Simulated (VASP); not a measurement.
# MgSe (F-43m) in VASP: single point with PBEsol

Aim: the single point of MgSe with PBEsol.

Everything below comes from runs of VASP 6.6.1. Logs are shortened: lines on timing, memory, paths and dates and some standing lists are left out, and cuts for length are marked.

## (1) The cell of the first run

The structure is cubic, space group F-43m (No. 216). The conventional cell has a = 5.910 Å, b = 5.910 Å, c = 5.910 Å, α = 90.00°, β = 90.00°, γ = 90.00°. Mg (site symmetry -43m) has 4 Se at 2.56 Å within 3.4 Å. Se (site symmetry -43m) has 4 Mg at 2.56 Å within 3.4 Å.

## (2) Single point, PBEsol

INCAR

```
SYSTEM = MgSe
PREC = Accurate
ENCUT = 600
EDIFF = 1E-6
ISMEAR = 0
SIGMA = 0.01
LREAL = .FALSE.
LASPH = .TRUE.
NELM = 120
ALGO = Normal
ISIF = 2
LWAVE = .FALSE.
LCHARG = .FALSE.
GGA = PS
NBANDS = 11
GGA_COMPAT = .FALSE.
```

KPOINTS

```
regular mesh
0
G
  6 6 6
  0 0 0
```

POSCAR

```
MgSe
1.0
    0.0000000000      2.9550000000      2.9550000000
    2.9550000000      0.0000000000      2.9550000000
    2.9550000000      2.9550000000      0.0000000000
Mg Se
1 1
Direct
    0.0000000000      0.0000000000      0.0000000000
    0.2500000000      0.2500000000      0.2500000000
```

Potentials or basis: VASP PAW PBE potentials, release 64 (Mg, Se).

Run with:

```sh
$ cat potpaw_PBE.64/Mg/POTCAR potpaw_PBE.64/Se/POTCAR > POTCAR
$ mpirun -np 1 vasp_std > vasp.out
```

OUTCAR:

```text
SYSTEM = MgSe
   PREC = Accurate
   ENCUT = 600
   EDIFF = 1E-6
   ISMEAR = 0
   LREAL = .FALSE.
   LASPH = .TRUE.
   NELM = 120
   ISIF = 2
   GGA = PS

 ion  position               nearest neighbor table
   1  0.000  0.000  0.000-   2 2.56   2 2.56   2 2.56   2 2.56
   2  0.250  0.250  0.250-   1 2.56   1 2.56   1 2.56   1 2.56

  LATTYP: Found a face centered cubic cell.
 ALAT       =     5.9100000000

  Lattice vectors:

 A1 = (   0.0000000000,   2.9550000000,   2.9550000000)
 A2 = (   2.9550000000,   0.0000000000,   2.9550000000)
 A3 = (   2.9550000000,   2.9550000000,   0.0000000000)

Analysis of symmetry for initial positions (statically):
=====================================================================
 Subroutine PRICEL returns:
 Original cell was already a primitive cell.

 Routine SETGRP: Setting up the symmetry group for a
 face centered cubic supercell.

 Subroutine GETGRP returns: Found 24 space group operations
 (whereof 24 operations were pure point group operations)
 out of a pool of 48 trial point group operations.

The static configuration has the point symmetry T_d .

Analysis of symmetry for dynamics (positions and initial velocities):
=====================================================================
 Subroutine PRICEL returns:
 Original cell was already a primitive cell.

 Routine SETGRP: Setting up the symmetry group for a
 face centered cubic supercell.

 Subroutine GETGRP returns: Found 24 space group operations
 (whereof 24 operations were pure point group operations)
 out of a pool of 48 trial point group operations.

The dynamic configuration has the point symmetry T_d .

 Subroutine INISYM returns: Found 24 space group operations
 (whereof 24 operations are pure point group operations),
 and found     1 'primitive' translations

----------------------------------------------------------------------------------------

                                     Primitive cell

  volume of cell :      51.6063

  direct lattice vectors                    reciprocal lattice vectors
     0.000000000  2.955000000  2.955000000    -0.169204738  0.169204738  0.169204738
     2.955000000  0.000000000  2.955000000     0.169204738 -0.169204738  0.169204738
     2.955000000  2.955000000  0.000000000     0.169204738  0.169204738 -0.169204738

  length of vectors
     4.179001077  4.179001077  4.179001077     0.293071203  0.293071203  0.293071203

  position of ions in fractional coordinates (direct lattice)
     0.000000000  0.000000000  0.000000000
     0.250000000  0.250000000  0.250000000

  ion indices of the primitive-cell ions
   primitive index   ion index
                 1           1
                 2           2

----------------------------------------------------------------------------------------

 KPOINTS: regular mesh

Automatic generation of k-mesh.
 Grid dimensions read from file:
 generate k-points for:    6    6    6

 Generating k-lattice:

  Cartesian coordinates                     Fractional coordinates (reciprocal lattice)
    -0.028200790  0.028200790  0.028200790     0.166666667  0.000000000  0.000000000
     0.028200790 -0.028200790  0.028200790     0.000000000  0.166666667  0.000000000
     0.028200790  0.028200790 -0.028200790     0.000000000  0.000000000  0.166666667

  Length of vectors
     0.048845200  0.048845200  0.048845200

  Shift w.r.t. Gamma in fractional coordinates (k-lattice)
     0.000000000  0.000000000  0.000000000

 Subroutine IBZKPT returns following result:
 ===========================================

 Found     16 irreducible k-points:

 Following reciprocal coordinates:
            Coordinates               Weight
  0.000000  0.000000  0.000000      1.000000
  0.166667  0.000000  0.000000      8.000000
  0.333333  0.000000  0.000000      8.000000
  0.500000  0.000000  0.000000      4.000000
  0.166667  0.166667  0.000000      6.000000
  0.333333  0.166667  0.000000     24.000000
[... 8 lines left out ...]
 -0.333333  0.333333  0.166667     24.000000
 -0.333333  0.500000  0.166667     12.000000
   k-points           NKPTS =     16   k-points in BZ     NKDIM =     16   number of bands    NBANDS=     11
   number of dos      NEDOS =    301   number of ions     NIONS =      2
   total plane-waves  NPLWV =  46656
   dimension x,y,z NGX =    36 NGY =   36 NGZ =   36
   dimension x,y,z NGXF=    72 NGYF=   72 NGZF=   72
   ions per type =               1   1
   NGX,Y,Z   is equivalent  to a cutoff of  14.32, 14.32, 14.32 a.u.
   NGXF,Y,Z  is equivalent  to a cutoff of  28.64, 28.64, 28.64 a.u.
 SYSTEM =  MgSe
   PREC   = accura    normal or accurate (medium, high low for compatibility)
   ISTART =      0    job   : 0-new  1-cont  2-samecut
   ICHARG =      2    charge: 1-file 2-atom 10-const
   ISPIN  =      1    spin polarized calculation?
   LNONCOLLINEAR =      F non collinear calculations
   LSORBIT =      F    spin-orbit coupling
   LASPH  =      T    aspherical Exc in radial PAW
   ENCUT  =  600.0 eV  44.10 Ry    6.64 a.u.   8.35  8.35  8.35*2*pi/ulx,y,z
   NELM   =    120;   NELMIN=  2; NELMDL= -5     # of ELM steps
   EDIFF  = 0.1E-05   stopping-criterion for ELM
   LREAL  =      F    real-space projection
   EDIFFG = 0.1E-04   stopping-criterion for IOM
   NSW    =      0    number of steps for IOM
   IBRION =     -1    ionic relax: 0-MD 1-quasi-New 2-CG
   NFREE  =      0    steps in history (QN), initial steepest desc. (CG)
   ISIF   =      2    stress and relaxation
   ISYM   =      2    0-nonsym 1-usesym 2-fastsym
   POTIM  = 0.5000    time-step for ionic-motion
   TEBEG  =    0.0;   TEEND  =   0.0 temperature during run
   PSTRESS=    0.0 pullay stress
   NELECT =       8.0000    total number of electrons
   NUPDOWN=      -1.0000    fix difference up-down
   EMIN   =  10.00;   EMAX   =-10.00  energy-range for DOS
   EFERMI =   0.00;   METHOD = LEGACY
   ISMEAR =     0;   SIGMA  =   0.01  broadening in eV -4-tet -1-fermi 0-gaus
   EFERMI_NEDOS =   21; number of points for ismear=-14 and -15
   IALGO  =     38    algorithm
   IMIX   =      4    mixing-type and parameters
     AMIX     =   0.40;   BMIX     =  1.00
     AMIX_MAG =   1.60;   BMIX_MAG =  1.00
  volume/ion in A,a.u.               =      25.80       174.13
  Fermi-wavevector in a.u.,A,eV,Ry     =   0.879436  1.661892 10.522839  0.773407
  Thomas-Fermi vector in A             =   1.999659
   LORBIT       =      0    0 simple, 1 ext, 2 COOP (PROOUT), +10 PAW based schemes
   GGA     = PS    functional components
   LHFCALC =     F    Hartree Fock is set to
   AEXX    =    0.0000 exact exchange contribution
   IVDW    =     0    specifies the selected vdW correction
   LEPSILON=     F    determine dielectric tensor
   LRPA    =     F    only Hartree local field effects (RPA)
 non-spin polarized calculation
 Gauss-broadening in eV      SIGMA  =   0.01
  energy-cutoff  :      600.00
  volume of cell :       51.61
 maximum number of plane-waves:      1759
 NGX is ok and might be reduce to    36
   NGX = 17   NGY = 17   NGZ = 17

 number of electron       8.0000000 magnetization

 Free energy of the ion-electron system (eV)
  ---------------------------------------------------
  ext. energy  EPLUGINS =         0.00000000
  ---------------------------------------------------
  free energy    TOTEN  =        -8.00342573 eV

  energy without entropy =       -8.00342573  energy(sigma->0) =       -8.00342573

 E-fermi :   0.7818     XC(G=0):  -8.4245

 val. band max:        0.6915169443   @ k =   0.0000   0.0000   0.0000
 cond. band min:       3.2712921692   @ k =   0.0000   0.0000   0.0000
 fundamental gap:      2.5797752249
 Fermi energy:         0.7817775880

 k-point     1 :       0.0000    0.0000    0.0000
  band No.  band energies     occupation
      1     -10.9926      2.00000
      2       0.6915      2.00000
      3       0.6915      2.00000
      4       0.6915      2.00000
      5       3.2713      0.00000
      6       7.7942      0.00000
      7       7.7942      0.00000
      8       7.7942      0.00000
      9      10.9837      0.00000
     10      10.9837      0.00000
     11      12.3533      0.00000

 k-point     2 :       0.1667    0.0000    0.0000
  band No.  band energies     occupation
      1     -10.8608      2.00000
      2      -0.5335      2.00000
      3       0.5872      2.00000
      4       0.5872      2.00000
      5       4.3801      0.00000
      6       7.6036      0.00000
      7       8.0525      0.00000
      8       8.0525      0.00000
      9      10.2574      0.00000
     10      10.2574      0.00000
     11      11.9723      0.00000

 k-point     3 :       0.3333    0.0000    0.0000
  band No.  band energies     occupation
      1     -10.5693      2.00000
      2      -2.0214      2.00000
      3       0.4003      2.00000
      4       0.4003      2.00000
      5       4.9404      0.00000
      6       7.8376      0.00000
      7       7.8376      0.00000
      8       8.3465      0.00000
      9      11.1439      0.00000
     10      11.1439      0.00000
     11      11.3597      0.00000

 k-point     4 :       0.5000    0.0000    0.0000
  band No.  band energies     occupation
      1     -10.4060      2.00000
      2      -2.6201      2.00000
      3       0.3158      2.00000
      4       0.3158      2.00000
      5       4.8795      0.00000
      6       7.5722      0.00000
      7       7.5722      0.00000
      8       8.7720      0.00000
      9      12.2531      0.00000
     10      13.5294      0.00000
     11      13.5294      0.00000

 k-point     5 :       0.1667    0.1667    0.0000
  band No.  band energies     occupation
      1     -10.8170      2.00000
      2      -0.5206      2.00000
      3       0.3486      2.00000
      4       0.3486      2.00000
      5       4.7988      0.00000
      6       6.8759      0.00000
      7       8.5754      0.00000
      8       8.5754      0.00000
      9       8.7772      0.00000
     10      11.4365      0.00000
     11      13.9534      0.00000
[... 99 lines left out ...]
 k-point    13 :       0.5000    0.5000    0.0000
  band No.  band energies     occupation
      1     -10.2147      2.00000
      2      -2.3270      2.00000
      3      -0.4542      2.00000
      4      -0.4542      2.00000
      5       3.9612      0.00000
      6       5.5261      0.00000
      7      11.4558      0.00000
      8      11.9937      0.00000
      9      11.9937      0.00000
     10      14.3613      0.00000
     11      14.3614      0.00000

 k-point    14 :       0.5000    0.3333    0.1667
  band No.  band energies     occupation
      1     -10.3705      2.00000
      2      -1.9540      2.00000
      3      -0.7550      2.00000
      4      -0.0916      2.00000
      5       5.7919      0.00000
      6       6.9620      0.00000
      7       7.4536      0.00000
      8       9.8533      0.00000
      9      10.6413      0.00000
     10      13.0071      0.00000
     11      14.4609      0.00000

 k-point    15 :      -0.3333    0.3333    0.1667
  band No.  band energies     occupation
      1     -10.2598      2.00000
      2      -2.0575      2.00000
      3      -1.1222      2.00000
      4      -0.3096      2.00000
      5       5.9198      0.00000
      6       6.9195      0.00000
      7       8.5296      0.00000
      8       9.3147      0.00000
      9      10.7933      0.00000
     10      12.8093      0.00000
     11      14.4071      0.00000

 k-point    16 :      -0.3333    0.5000    0.1667
  band No.  band energies     occupation
      1     -10.2098      2.00000
      2      -2.0307      2.00000
      3      -1.0028      2.00000
      4      -0.6973      2.00000
      5       5.1331      0.00000
      6       6.8037      0.00000
      7       9.1330      0.00000
      8       9.5682      0.00000
      9      12.1767      0.00000
     10      13.6403      0.00000
     11      14.3007      0.00000

------------------------ aborting loop because EDIFF is reached ----------------------------------------

  FORCE on cell =-STRESS in cart. coord.  units (eV):
  Direction    XX          YY          ZZ          XY          YZ          ZX
  --------------------------------------------------------------------------------------
  -------------------------------------------------------------------------------------
  Total        0.2192401      0.2192401      0.2192401      0.0000000      0.0000000      0.0000000
  in kB        6.8065678      6.8065678      6.8065678      0.0000000      0.0000000      0.0000000
  external PRESSURE =       6.8065678 kB  Pullay stress =       0.0000000 kB

 VOLUME and BASIS-vectors are now :
 -----------------------------------------------------------------------------
  energy-cutoff  :      600.00
  volume of cell :       51.61
      direct lattice vectors                 reciprocal lattice vectors
     0.000000000  2.955000000  2.955000000    -0.169204738  0.169204738  0.169204738
     2.955000000  0.000000000  2.955000000     0.169204738 -0.169204738  0.169204738
     2.955000000  2.955000000  0.000000000     0.169204738  0.169204738 -0.169204738

 POSITION                                       TOTAL-FORCE (eV/Angst)
 -----------------------------------------------------------------------------------
      0.00000      0.00000      0.00000        -0.000000     -0.000000     -0.000000
      1.47750      1.47750      1.47750         0.000000      0.000000      0.000000
 -----------------------------------------------------------------------------------
    total drift:                                0.000000      0.000000      0.000000

  FREE ENERGIE OF THE ION-ELECTRON SYSTEM (eV)
  ---------------------------------------------------
  free  energy   TOTEN  =        -8.0034257257 eV

  energy  without entropy=       -8.0034257257  energy(sigma->0) =       -8.00342573
```

Wall time 25 s (1 thread of Intel Xeon 8259CL, shared host); peak memory 0.21 GiB.

Results:

```yaml
Free_energy: -8.0034 eV
Pressure: 0.7 GPa
Band_gap_on_the_k_mesh: 2.58 eV
```

Caveat: the PAW data sets were made with another functional, which shifts forces and pressure a little.
